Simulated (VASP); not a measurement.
# BP in VASP: single point with PBEsol

Aim: the single point of BP with PBEsol.

All numbers are computed with VASP 6.6.1; they aren't measurements. Logs are shortened: lines on timing, memory, paths and dates and some standing lists are left out, and cuts for length are marked.

## 1. The cell of the first run

The cell holds a slab with vacuum, 22 atoms: a = 4.520 Å, b = 5.536 Å, c = 25.613 Å, α = 90.00°, β = 90.00°, γ = 114.09°.

## 2. Single point, PBEsol

INCAR reads:

```
PREC     = Accurate       # precision mode
ENCUT    = 420            # plane-wave cutoff, eV
EDIFF    = 1E-6           # SCF threshold, eV
ISMEAR   = 0              # smearing method
SIGMA    = 0.05           # smearing width, eV
LREAL    = False          # projectors in reciprocal space
LASPH    = True           # aspherical terms in the spheres
NELM     = 120            # most SCF steps
ALGO     = Normal         # electronic algorithm
ISIF     = 2              # what is computed and relaxed
LWAVE    = False          # write WAVECAR
LCHARG   = False          # write CHGCAR
LDIPOL   = True         
IDIPOL   = 3            
DIPOL    = 0.5 0.5 0.500
GGA      = PS             # functional
NBANDS   = 61             # bands
EFIELD   = -0.1         
GGA_COMPAT= False        
NELMDL   = -8
```

KPOINTS reads:

```
regular mesh
0
Gamma
  7 5 1
```

POSCAR reads:

```
BP
1.0
    4.5201727882      0.0000000000      0.0000000000
   -2.2600863941      5.0537068122      0.0000000000
    0.0000000000      0.0000000000     25.6127843057
P B
11 11
Direct
    0.1000000000      0.7000000000      0.2928225183
    0.8000000000      0.1000000000      0.3322848957
    0.5000000000      0.5000000000      0.3717472732
    0.2000000000      0.9000000000      0.4112096507
    0.9000000000      0.3000000000      0.4506720282
    0.6000000000      0.7000000000      0.4901344056
    0.3000000000      0.1000000000      0.5295967831
    0.0000000000      0.5000000000      0.5690591606
    0.7000000000      0.9000000000      0.6085215381
    0.4000000000      0.3000000000      0.6479839155
    0.1000000000      0.7000000000      0.6874462930
    0.7000000000      0.4000000000      0.3125537070
    0.4000000000      0.8000000000      0.3520160845
    0.1000000000      0.2000000000      0.3914784619
    0.8000000000      0.6000000000      0.4309408394
    0.5000000000      0.0000000000      0.4704032169
    0.2000000000      0.4000000000      0.5098655944
    0.9000000000      0.8000000000      0.5493279718
    0.6000000000      0.2000000000      0.5887903493
    0.3000000000      0.6000000000      0.6282527268
    0.0000000000      0.0000000000      0.6677151043
    0.7000000000      0.4000000000      0.7071774817
```

Potentials or basis: VASP PAW PBE potentials, release 64 (P, B).

Command:

```
cat potpaw_PBE.64/P/POTCAR potpaw_PBE.64/B/POTCAR > POTCAR
mpirun -np 1 vasp_std > vasp.out
```

OUTCAR:

```text
PREC = Accurate
   ENCUT = 420
   EDIFF = 1E-6
   ISMEAR = 0
   LREAL = False
   LASPH = True
   NELM = 120
   ISIF = 2
   GGA = PS
   NELMDL = -8

 ion  position               nearest neighbor table
   1  0.100  0.700  0.293-  12 1.96  13 1.96
   2  0.800  0.100  0.332-  12 1.96  14 1.96  13 1.96
   3  0.500  0.500  0.372-  13 1.96  14 1.96  15 1.96  12 1.96
   4  0.200  0.900  0.411-  15 1.96  13 1.96  16 1.96  14 1.96
   5  0.900  0.300  0.451-  16 1.96  17 1.96  15 1.96  14 1.96
   6  0.600  0.700  0.490-  16 1.96  18 1.96  15 1.96  17 1.96
   7  0.300  0.100  0.530-  17 1.96  18 1.96  16 1.96  19 1.96
   8  0.000  0.500  0.569-  19 1.96  20 1.96  17 1.96  18 1.96
   9  0.700  0.900  0.609-  20 1.96  21 1.96  19 1.96  18 1.96
  10  0.400  0.300  0.648-  20 1.96  19 1.96  22 1.96  21 1.96
  11  0.100  0.700  0.687-  21 1.96  22 1.96  20 1.96
  12  0.700  0.400  0.313-   2 1.96   1 1.96   3 1.96
  13  0.400  0.800  0.352-   3 1.96   1 1.96   4 1.96   2 1.96
  14  0.100  0.200  0.391-   3 1.96   2 1.96   4 1.96   5 1.96
  15  0.800  0.600  0.431-   4 1.96   3 1.96   6 1.96   5 1.96
  16  0.500  0.000  0.470-   5 1.96   6 1.96   7 1.96   4 1.96
  17  0.200  0.400  0.510-   7 1.96   5 1.96   8 1.96   6 1.96
  18  0.900  0.800  0.549-   7 1.96   6 1.96   8 1.96   9 1.96
  19  0.600  0.200  0.589-   8 1.96  10 1.96   7 1.96   9 1.96
  20  0.300  0.600  0.628-   9 1.96  10 1.96   8 1.96  11 1.96
  21  0.000  0.000  0.668-  11 1.96   9 1.96  10 1.96
  22  0.700  0.400  0.707-  11 1.96  10 1.96

  LATTYP: Found a base centered orthorhombic cell.
 ALAT       =     4.5201727882
 B/A-ratio  =     2.2360679775
 C/A-ratio  =     5.6663285909

  Lattice vectors:

 A1 = (   2.2600863941,  -5.0537068122,   0.0000000000)
 A2 = (   2.2600863941,   5.0537068122,   0.0000000000)
 A3 = (   0.0000000000,   0.0000000000,  25.6127843057)

Analysis of symmetry for initial positions (statically):
=====================================================================
 Subroutine PRICEL returns:
 Original cell was already a primitive cell.

 Routine SETGRP: Setting up the symmetry group for a
 base centered orthorhombic supercell.

 Subroutine GETGRP returns: Found  1 space group operations
 (whereof  1 operations were pure point group operations)
 out of a pool of  8 trial point group operations.

The static configuration has the point symmetry C_1 .

Analysis of symmetry for dynamics (positions and initial velocities):
=====================================================================
 An external electric field (EFIELD) may reduce the allowed symmetry operations
 Subroutine PRICEL returns:
 Original cell was already a primitive cell.

 Routine SETGRP: Setting up the symmetry group for a
 base centered orthorhombic supercell.

 Subroutine GETGRP returns: Found  1 space group operations
 (whereof  1 operations were pure point group operations)
 out of a pool of  8 trial point group operations.

The dynamic configuration has the point symmetry C_1 .

 Subroutine INISYM returns: Found  1 space group operations
 (whereof  1 operations are pure point group operations),
 and found     1 'primitive' translations

----------------------------------------------------------------------------------------

                                     Primitive cell

  volume of cell :     585.0889

  direct lattice vectors                    reciprocal lattice vectors
     4.520172788  0.000000000  0.000000000     0.221230481  0.098937279  0.000000000
    -2.260086394  5.053706812  0.000000000     0.000000000  0.197874558  0.000000000
     0.000000000  0.000000000 25.612784306     0.000000000  0.000000000  0.039043002

  length of vectors
     4.520172788  5.536058440 25.612784306     0.242345850  0.197874558  0.039043002

  position of ions in fractional coordinates (direct lattice)
     0.100000000  0.700000000  0.292822518
     0.800000000  0.100000000  0.332284896
     0.500000000  0.500000000  0.371747273
     0.200000000  0.900000000  0.411209651
     0.900000000  0.300000000  0.450672028
     0.600000000  0.700000000  0.490134406
[... 75 lines left out ...]
|        The reciprocal lattice is base centered orthorhombic,                |
|        whereas your k-lattice is simple monoclinic.                         |
|                                                                             |
|     Results are often still useful ...                                      |
|                                                                             |
 -----------------------------------------------------------------------------

 WARNING: IBZKPT: internal override: KBLOWUP is changed to .FALSE.
      ... skipping the blow-up phase ...

 Subroutine IBZKPT returns following result:
 ===========================================

 Found     18 irreducible k-points:

 Following reciprocal coordinates:
            Coordinates               Weight
  0.000000  0.000000  0.000000      1.000000
  0.142857 -0.000000  0.000000      2.000000
  0.285714 -0.000000  0.000000      2.000000
  0.428571  0.000000  0.000000      2.000000
  0.000000  0.200000  0.000000      2.000000
  0.142857  0.200000  0.000000      2.000000
[... 10 lines left out ...]
 -0.285714  0.400000  0.000000      2.000000
 -0.142857  0.400000  0.000000      2.000000
   k-points           NKPTS =     18   k-points in BZ     NKDIM =     18   number of bands    NBANDS=     61
   number of dos      NEDOS =    301   number of ions     NIONS =     22
   total plane-waves  NPLWV = 216000
   dimension x,y,z NGX =    30 NGY =   40 NGZ =  180
   dimension x,y,z NGXF=    60 NGYF=   80 NGZF=  360
   ions per type =              11  11
   NGX,Y,Z   is equivalent  to a cutoff of  11.03, 12.01, 11.68 a.u.
   NGXF,Y,Z  is equivalent  to a cutoff of  22.07, 24.02, 23.37 a.u.
 SYSTEM =  unknown system
   PREC   = accura    normal or accurate (medium, high low for compatibility)
   ISTART =      0    job   : 0-new  1-cont  2-samecut
   ICHARG =      2    charge: 1-file 2-atom 10-const
   ISPIN  =      1    spin polarized calculation?
   LNONCOLLINEAR =      F non collinear calculations
   LSORBIT =      F    spin-orbit coupling
   LASPH  =      T    aspherical Exc in radial PAW
   ENCUT  =  420.0 eV  30.87 Ry    5.56 a.u.   7.55  9.25 42.80*2*pi/ulx,y,z
   NELM   =    120;   NELMIN=  2; NELMDL= -8     # of ELM steps
   EDIFF  = 0.1E-05   stopping-criterion for ELM
   LREAL  =      F    real-space projection
   EDIFFG = 0.1E-04   stopping-criterion for IOM
   NSW    =      0    number of steps for IOM
   IBRION =     -1    ionic relax: 0-MD 1-quasi-New 2-CG
   NFREE  =      0    steps in history (QN), initial steepest desc. (CG)
   ISIF   =      2    stress and relaxation
   ISYM   =      2    0-nonsym 1-usesym 2-fastsym
   POTIM  = 0.5000    time-step for ionic-motion
   TEBEG  =    0.0;   TEEND  =   0.0 temperature during run
   PSTRESS=    0.0 pullay stress
   NELECT =      88.0000    total number of electrons
   NUPDOWN=      -1.0000    fix difference up-down
   EMIN   =  10.00;   EMAX   =-10.00  energy-range for DOS
   EFERMI =   0.00;   METHOD = LEGACY
   ISMEAR =     0;   SIGMA  =   0.05  broadening in eV -4-tet -1-fermi 0-gaus
   EFERMI_NEDOS =   21; number of points for ismear=-14 and -15
   IALGO  =     38    algorithm
   IMIX   =      4    mixing-type and parameters
     AMIX     =   0.40;   BMIX     =  1.00
     AMIX_MAG =   1.60;   BMIX_MAG =  1.00
  volume/ion in A,a.u.               =      26.59       179.47
  Fermi-wavevector in a.u.,A,eV,Ry     =   0.870620  1.645232 10.312923  0.757978
  Thomas-Fermi vector in A             =   1.989611
   LORBIT       =      0    0 simple, 1 ext, 2 COOP (PROOUT), +10 PAW based schemes
   GGA     = PS    functional components
   LHFCALC =     F    Hartree Fock is set to
   AEXX    =    0.0000 exact exchange contribution
   IVDW    =     0    specifies the selected vdW correction
   LEPSILON=     F    determine dielectric tensor
   LRPA    =     F    only Hartree local field effects (RPA)
 non-spin polarized calculation
 Gauss-broadening in eV      SIGMA  =   0.05
  energy-cutoff  :      420.00
  volume of cell :      585.09
 maximum number of plane-waves:     11489
 NGX is ok and might be reduce to    30

 dipolmoment           0.000000      0.000000      0.025079 electrons x Angstroem

 number of electron      88.0000001 magnetization

 dipolmoment           0.000000      0.000000     -0.141325 electrons x Angstroem

 Free energy of the ion-electron system (eV)
  ---------------------------------------------------
  ext. energy  EPLUGINS =         0.00000000
  ---------------------------------------------------
  free energy    TOTEN  =      -140.17751073 eV

  energy without entropy =     -140.16568238  energy(sigma->0) =     -140.17159656

 E-fermi :   0.3625     XC(G=0):  -5.6156

 val. band max:        0.3596970940   @ k =   0.1429  -0.0000   0.0000
 cond. band min:       0.3688014138   @ k =  -0.4286   0.4000   0.0000
 fundamental gap:      0.0091043198
 Fermi energy:         0.3624861452

 k-point     1 :       0.0000    0.0000    0.0000
  band No.  band energies     occupation
      1     -15.2785      2.00000
      2     -14.5082      2.00000
      3     -13.4191      2.00000
      4     -12.0910      2.00000
      5     -11.0664      2.00000
      6     -11.0498      2.00000
[... 1051 lines left out ...]
     55       3.7329      0.00000
     56       3.7712      0.00000
 [bands above 56 left out]

------------------------ aborting loop because EDIFF is reached ----------------------------------------

 vacuum level on the upper side and lower side of the slab       (xc-potential included)         0.563        -0.860

  FORCE on cell =-STRESS in cart. coord.  units (eV):
  Direction    XX          YY          ZZ          XY          YZ          ZX
  --------------------------------------------------------------------------------------
  -------------------------------------------------------------------------------------
  Total       -7.8920465     -7.9862647     -4.7874426      1.8852475      0.3286483      0.6917585
  in kB      -21.6111734    -21.8691757    -13.1096860      5.1624647      0.8999535      1.8942758
  external PRESSURE =     -18.8633450 kB  Pullay stress =       0.0000000 kB

 VOLUME and BASIS-vectors are now :
 -----------------------------------------------------------------------------
  energy-cutoff  :      420.00
  volume of cell :      585.09
      direct lattice vectors                 reciprocal lattice vectors
     4.520172788  0.000000000  0.000000000     0.221230481  0.098937279  0.000000000
    -2.260086394  5.053706812  0.000000000     0.000000000  0.197874558  0.000000000
     0.000000000  0.000000000 25.612784306     0.000000000  0.000000000  0.039043002

 POSITION                                       TOTAL-FORCE (eV/Angst)
 -----------------------------------------------------------------------------------
     -1.13004      3.53759      7.50000        -1.150621     -0.267492     -0.352629
      3.39013      0.50537      8.51074        -0.019550     -0.797676     -0.599948
      1.13004      2.52685      9.52148        -0.651498     -0.538863     -0.705545
     -1.13004      4.54834     10.53222        -0.075641     -0.081324     -0.003113
      3.39013      1.51611     11.54297        -0.040858     -0.058489     -0.029229
      1.13004      3.53759     12.55371        -0.120038     -0.045453     -0.044020
[... 14 lines left out ...]
      0.00000      0.00000     17.10204         0.386490     -0.110261     -1.201667
      2.26009      2.02148     18.11278         1.525510      0.769000     -2.437405
 -----------------------------------------------------------------------------------
    total drift:                                0.000329     -0.000020      0.000141

  FREE ENERGIE OF THE ION-ELECTRON SYSTEM (eV)
  ---------------------------------------------------
  free  energy   TOTEN  =      -140.1775107347 eV

  energy  without entropy=     -140.1656823819  energy(sigma->0) =     -140.17159656

 vacuum level on the upper side and lower side of the slab         6.301         4.900
```

It took 27 min on 1 thread of Oxide Virtual Turin-like, shared host; peak memory 0.64 GiB.

Results:

| Quantity | Value |
| --- | --- |
| Free energy | -140.1775 eV |
| Largest force | 2.976 eV/Å |
| Band gap on the k mesh | zero (bands 44 and 45 overlap by 0.18 eV) |

Forces in eV/Å, atoms in the order of the input:
```
P   -1.151 -0.267 -0.353
P   -0.020 -0.798 -0.600
P   -0.651 -0.539 -0.706
P   -0.076 -0.081 -0.003
P   -0.041 -0.058 -0.029
P   -0.120 -0.045 -0.044
P   -0.168  0.059  0.108
P   -0.108 -0.071  0.139
P   -0.186  0.145  0.959
P   -0.709 -0.429  1.851
P   -1.327 -0.347  0.999
B    1.902  1.243  1.375
B   -0.152  0.125  0.178
B   -0.009  0.292  0.043
B    0.294  0.050  0.028
B    0.039  0.059  0.052
B   -0.005 -0.025 -0.023
B    0.126 -0.021 -0.073
B    0.304 -0.054 -0.171
B    0.145  0.105 -0.091
B    0.386 -0.110 -1.202
B    1.526  0.769 -2.437
```

Caveat: the PAW data sets were made with another functional, which shifts forces and pressure a little.
